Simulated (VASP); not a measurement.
# ZrN (Fm-3m) in VASP: electric field gradients with PBE

Aim: the electric field gradients of ZrN with PBE.

Program: VASP 6.6.1. These are calculated values, not measurements. Logs are shortened: lines on timing, memory, paths and dates and some standing lists are left out, and cuts for length are marked.

**1. The cell of the first run**

It takes space group Fm-3m (No. 225, cubic). The conventional cell has a = 4.568 Å, b = 4.568 Å, c = 4.568 Å, α = 90.00°, β = 90.00°, γ = 90.00°. Within 3.0 Å of Zr (site symmetry m-3m) lie 6 N at 2.28 Å. N (site symmetry m-3m) has 6 Zr at 2.28 Å within 3.0 Å.

**2. Electric field gradients, PBE, non-collinear spin, zero start, spin-orbit coupling**

INCAR

```
PREC = Accurate ; ENCUT = 520
EDIFF = 1E-8 ; ISMEAR = -1
SIGMA = 0.05 ; LREAL = False
LASPH = True ; NELM = 200
ALGO = Normal ; ISIF = 2
LWAVE = False ; LCHARG = False
LNONCOLLINEAR = True ; MAGMOM = 0 0 0 0 0 0
LORBIT = 11 ; LSORBIT = True
GGA_COMPAT = False ; LORBMOM = True
LMAXMIX = 4 ; GGA = PE
LEFG = True ; NBANDS = 29
```

KPOINTS

```
regular mesh
0
Gamma
  18 18 18
```

POSCAR

```
ZrN
1.0
    0.0000000000      2.2842350000      2.2842350000
    2.2842350000      0.0000000000      2.2842350000
    2.2842350000      2.2842350000      0.0000000000
Zr N
1 1
Direct
    0.0000000000      0.0000000000      0.0000000000
    0.5000000000      0.5000000000      0.5000000000
```

Potentials or basis: VASP PAW PBE potentials, release 64 (Zr_sv, N).

Started as:

```
> cat potpaw_PBE.64/Zr_sv/POTCAR potpaw_PBE.64/N/POTCAR > POTCAR
> mpirun -np 1 vasp_ncl > vasp.out
```

OUTCAR:

```text
PREC = Accurate
   ENCUT = 520
   EDIFF = 1E-8
   ISMEAR = -1
   LREAL = False
   LASPH = True
   NELM = 200
   ISIF = 2
   LNONCOLLINEAR = True
   LORBIT = 11
   LSORBIT = True
   GGA = PE

 ion  position               nearest neighbor table
   1  0.000  0.000  0.000-   2 2.28   2 2.28   2 2.28   2 2.28   2 2.28   2 2.28
   2  0.500  0.500  0.500-   1 2.28   1 2.28   1 2.28   1 2.28   1 2.28   1 2.28

  LATTYP: Found a face centered cubic cell.
 ALAT       =     4.5684700000

  Lattice vectors:

 A1 = (   0.0000000000,   2.2842350000,   2.2842350000)
 A2 = (   2.2842350000,   0.0000000000,   2.2842350000)
 A3 = (   2.2842350000,   2.2842350000,   0.0000000000)

Analysis of symmetry for initial positions (statically):
=====================================================================
 Subroutine PRICEL returns:
 Original cell was already a primitive cell.

 Routine SETGRP: Setting up the symmetry group for a
 face centered cubic supercell.

 Subroutine GETGRP returns: Found 48 space group operations
 (whereof 48 operations were pure point group operations)
 out of a pool of 48 trial point group operations.

The static configuration has the point symmetry O_h .

Analysis of symmetry for dynamics (positions and initial velocities):
=====================================================================
 Subroutine PRICEL returns:
 Original cell was already a primitive cell.

 Routine SETGRP: Setting up the symmetry group for a
 face centered cubic supercell.

 Subroutine GETGRP returns: Found 48 space group operations
 (whereof 48 operations were pure point group operations)
 out of a pool of 48 trial point group operations.

The dynamic configuration has the point symmetry O_h .

Analysis of structural, dynamic, and magnetic symmetry:
=====================================================================
 Subroutine PRICEL returns:
 Original cell was already a primitive cell.

 Routine SETGRP: Setting up the symmetry group for a
 face centered cubic supercell.

 Subroutine GETGRP returns: Found 48 space group operations
 (whereof 48 operations were pure point group operations)
 out of a pool of 48 trial point group operations.

The overall configuration has the point symmetry O_h .

 Subroutine INISYM returns: Found 48 space group operations
 (whereof 48 operations are pure point group operations),
 and found     1 'primitive' translations

----------------------------------------------------------------------------------------

                                     Primitive cell

  volume of cell :      23.8370

  direct lattice vectors                    reciprocal lattice vectors
     0.000000000  2.284235000  2.284235000    -0.218891664  0.218891664  0.218891664
     2.284235000  0.000000000  2.284235000     0.218891664 -0.218891664  0.218891664
     2.284235000  2.284235000  0.000000000     0.218891664  0.218891664 -0.218891664

  length of vectors
     3.230396117  3.230396117  3.230396117     0.379131483  0.379131483  0.379131483

  position of ions in fractional coordinates (direct lattice)
     0.000000000  0.000000000  0.000000000
     0.500000000  0.500000000  0.500000000

  ion indices of the primitive-cell ions
   primitive index   ion index
                 1           1
                 2           2

----------------------------------------------------------------------------------------

 KPOINTS: regular mesh

Automatic generation of k-mesh.
 Grid dimensions read from file:
 generate k-points for:   18   18   18

[... 896 lines left out ...]
  Total        0.7030688      0.7030688      0.7030688      0.0000000      0.0000000      0.0000000
  in kB       47.2559061     47.2559061     47.2559061      0.0000000      0.0000000      0.0000000
  external PRESSURE =      47.2559061 kB  Pullay stress =       0.0000000 kB

 VOLUME and BASIS-vectors are now :
 -----------------------------------------------------------------------------
  energy-cutoff  :      520.00
  volume of cell :       23.84
      direct lattice vectors                 reciprocal lattice vectors
     0.000000000  2.284235000  2.284235000    -0.218891664  0.218891664  0.218891664
     2.284235000  0.000000000  2.284235000     0.218891664 -0.218891664  0.218891664
     2.284235000  2.284235000  0.000000000     0.218891664  0.218891664 -0.218891664

 POSITION                                       TOTAL-FORCE (eV/Angst)
 -----------------------------------------------------------------------------------
      0.00000      0.00000      0.00000         0.000000      0.000000     -0.000000
      2.28423      2.28423      2.28423        -0.000000      0.000000      0.000000
 -----------------------------------------------------------------------------------
    total drift:                               -0.000000     -0.000000     -0.000000

  FREE ENERGIE OF THE ION-ELECTRON SYSTEM (eV)
  ---------------------------------------------------
  free  energy   TOTEN  =       -20.4340523853 eV

  energy  without entropy=      -20.4284157525  energy(sigma->0) =      -20.43123407

 Electric field gradients (V/A^2)
---------------------------------------------------------------------
 ion       V_xx      V_yy      V_zz      V_xy      V_xz      V_yz
---------------------------------------------------------------------
   1       0.000     0.000    -0.000    -0.000    -0.000    -0.000
   2       0.000    -0.000    -0.000     0.001     0.001     0.001
---------------------------------------------------------------------

 Electric field gradients after diagonalization (V/A^2)
 (convention: |V_zz| > |V_xx| > |V_yy|)
----------------------------------------------------------------------
 ion       V_xx      V_yy      V_zz     asymmetry (V_yy - V_xx)/ V_zz
----------------------------------------------------------------------
   1       0.000     0.000    -0.000       0.000
   2      -0.001    -0.001     0.003       0.000
----------------------------------------------------------------------

           NMR quadrupolar parameters

 Cq : quadrupolar parameter    Cq=e*Q*V_zz/h
 eta: asymmetry parameters     (V_yy - V_xx)/ V_zz
 Q  : nuclear electric quadrupole moment in mb (millibarn)
----------------------------------------------------------------------
 ion       Cq(MHz)       eta       Q (mb)
----------------------------------------------------------------------
   1      -0.000       0.000       1.000
   2       0.000       0.000       1.000
----------------------------------------------------------------------

 orbital moment (x)

 # of ion     p       d       tot
 ----------------------------------------
  1         0.000  -0.000  -0.000
  2         0.000   0.000   0.000
 ----------------------------------------
            0.000  -0.000  -0.000

 orbital moment (y)

 # of ion     p       d       tot
 ----------------------------------------
  1         0.000   0.000   0.000
  2         0.000   0.000   0.000
 ----------------------------------------
            0.000   0.000   0.000

 orbital moment (z)

 # of ion     p       d       tot
 ----------------------------------------
  1         0.000   0.000   0.000
  2        -0.000   0.000  -0.000
 ----------------------------------------
           -0.000   0.000   0.000

 Spin-Orbit-Coupling matrix elements

 Ion:    1  E_soc:     -0.1370734
 l=   1
     0.0000000    -0.0222601    -0.0222601
    -0.0222601     0.0000000    -0.0222601
    -0.0222601    -0.0222601     0.0000000
 l=   2
     0.0000000    -0.0001705     0.0000000    -0.0001705    -0.0004150
    -0.0001705     0.0000000    -0.0003112    -0.0001705    -0.0001037
     0.0000000    -0.0003112     0.0000000    -0.0003112     0.0000000
    -0.0001705    -0.0001705    -0.0003112     0.0000000    -0.0001037
    -0.0004150    -0.0001037     0.0000000    -0.0001037     0.0000000
 l=   3
     0.0000000     0.0000000     0.0000000     0.0000000     0.0000000     0.0000000     0.0000000
     0.0000000     0.0000000     0.0000000     0.0000000     0.0000000     0.0000000     0.0000000
     0.0000000     0.0000000     0.0000000     0.0000000     0.0000000     0.0000000     0.0000000
     0.0000000     0.0000000     0.0000000     0.0000000     0.0000000     0.0000000     0.0000000
     0.0000000     0.0000000     0.0000000     0.0000000     0.0000000     0.0000000     0.0000000
     0.0000000     0.0000000     0.0000000     0.0000000     0.0000000     0.0000000     0.0000000
     0.0000000     0.0000000     0.0000000     0.0000000     0.0000000     0.0000000     0.0000000

 Ion:    2  E_soc:     -0.0001641
 l=   1
     0.0000000    -0.0000274    -0.0000274
    -0.0000274     0.0000000    -0.0000274
    -0.0000274    -0.0000274     0.0000000
 l=   2
     0.0000000     0.0000000     0.0000000     0.0000000     0.0000000
     0.0000000     0.0000000     0.0000000     0.0000000     0.0000000
     0.0000000     0.0000000     0.0000000     0.0000000     0.0000000
     0.0000000     0.0000000     0.0000000     0.0000000     0.0000000
     0.0000000     0.0000000     0.0000000     0.0000000     0.0000000
 l=   3
     0.0000000     0.0000000     0.0000000     0.0000000     0.0000000     0.0000000     0.0000000
     0.0000000     0.0000000     0.0000000     0.0000000     0.0000000     0.0000000     0.0000000
     0.0000000     0.0000000     0.0000000     0.0000000     0.0000000     0.0000000     0.0000000
     0.0000000     0.0000000     0.0000000     0.0000000     0.0000000     0.0000000     0.0000000
     0.0000000     0.0000000     0.0000000     0.0000000     0.0000000     0.0000000     0.0000000
     0.0000000     0.0000000     0.0000000     0.0000000     0.0000000     0.0000000     0.0000000
     0.0000000     0.0000000     0.0000000     0.0000000     0.0000000     0.0000000     0.0000000

 total charge

# of ion       s       p       d       tot
------------------------------------------
    1        2.162   6.035   1.686   9.883
    2        1.243   2.482   0.000   3.725
--------------------------------------------------
tot          3.406   8.516   1.686  13.608

 magnetization (x)

# of ion       s       p       d       tot
------------------------------------------
    1       -0.000   0.000   0.000  -0.000
    2        0.000   0.000   0.000   0.000
--------------------------------------------------
tot         -0.000   0.000   0.000  -0.000

 magnetization (y)

# of ion       s       p       d       tot
------------------------------------------
    1       -0.000  -0.000  -0.000  -0.000
    2       -0.000   0.000   0.000   0.000
--------------------------------------------------
tot         -0.000   0.000  -0.000  -0.000

 magnetization (z)

# of ion       s       p       d       tot
------------------------------------------
    1        0.000   0.000   0.000   0.000
    2       -0.000   0.000   0.000  -0.000
--------------------------------------------------
tot         -0.000   0.000   0.000   0.000
```

Run time: 7.5 min. Hardware: 1 thread of Intel Xeon 8259CL, shared host; peak memory 0.35 GiB.

What came out:

```yaml
Free_energy: -20.4341 eV
Pressure: 4.7 GPa
Net_moment: 0.00 μB per cell
Largest_electric_field_gradient_by_atom: under 0.05 V/Å² on every atom
Valence_electrons_inside_the_program's_atomic_spheres: Zr 9.88; N 3.73
```

Moments on the atoms (μB; x, y, z):
```
Zr  0.00 0.00 0.00
N   0.00 0.00 0.00
```

Caveat: the cell stands under pressure.
